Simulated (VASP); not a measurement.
A run of VASP 6.6.1 is set up as follows.

File INCAR:

```
ALGO     = Normal         # electronic algorithm
EDIFF    = 1E-6           # SCF threshold, eV
ENCUT    = 400            # plane-wave cutoff, eV
GGA      = PE             # functional
GGA_COMPAT= False        
ISIF     = 2              # what is computed and relaxed
ISMEAR   = -1             # smearing method
LASPH    = True           # aspherical terms in the spheres
LCHARG   = False          # write CHGCAR
LREAL    = False          # projectors in reciprocal space
LWAVE    = False          # write WAVECAR
NBANDS   = 46             # bands
NELM     = 120            # most SCF steps
PREC     = Accurate       # precision mode
SIGMA    = 0.1            # smearing width, eV
```

Contents of KPOINTS:

```
k-points
0
Gamma
  3 3 2
```

File POSCAR:

```
Sr3AlInSn2
1.0
   -0.0006740000     -0.0630760000      4.9599940000
    4.6150540000     -0.0185410000     -0.0006090000
    2.2667640000     10.2535520000     -2.6065740000
Sn Al In Sr
2 1 1 3
Direct
    0.3602284036      0.6525851402      0.7177721777
    0.6046502709      0.3552282927      0.2879597439
    0.4461419083      0.0608659073      0.8764305639
    0.5642404443      0.9344859646      0.1337188649
    0.0077744889      0.5381829859      0.9955415289
    0.1961013230      0.8057566847      0.3659165938
    0.8337331702      0.2109741973      0.6562944457
```

Potentials or basis: VASP PAW PBE potentials, release 64 (Sn_d, Al, In_d, Sr_sv).

Command:

```sh
$ cat potpaw_PBE.64/Sn_d/POTCAR potpaw_PBE.64/Al/POTCAR potpaw_PBE.64/In_d/POTCAR potpaw_PBE.64/Sr_sv/POTCAR > POTCAR
$ mpirun -np 1 vasp_std > vasp.out
```

Task: Predict the largest force.

Result: 0.721 eV/Å.

Task: Estimate the band gap on the k mesh.

Result: Zero (bands 37 and 38 overlap by 0.19 eV).

Forces in eV/Å, atoms in the order of the input:
```
Sn   0.047  0.322  0.081
Sn   0.036  0.619  0.367
Al   0.364 -0.263  0.028
In   0.051 -0.578  0.160
Sr  -0.356  0.008 -0.101
Sr   0.194  0.303 -0.425
Sr  -0.336 -0.411 -0.109
```

Caveat: the k points lie up to 0.46 Å⁻¹ apart; spin-orbit coupling is left out, which moves the levels of the heavy elements.

The PBE single point behind this (7 atoms in its input) took 71 s of wall time on one MPI rank of Intel Xeon 8481C. The host was shared, so the time is rough.
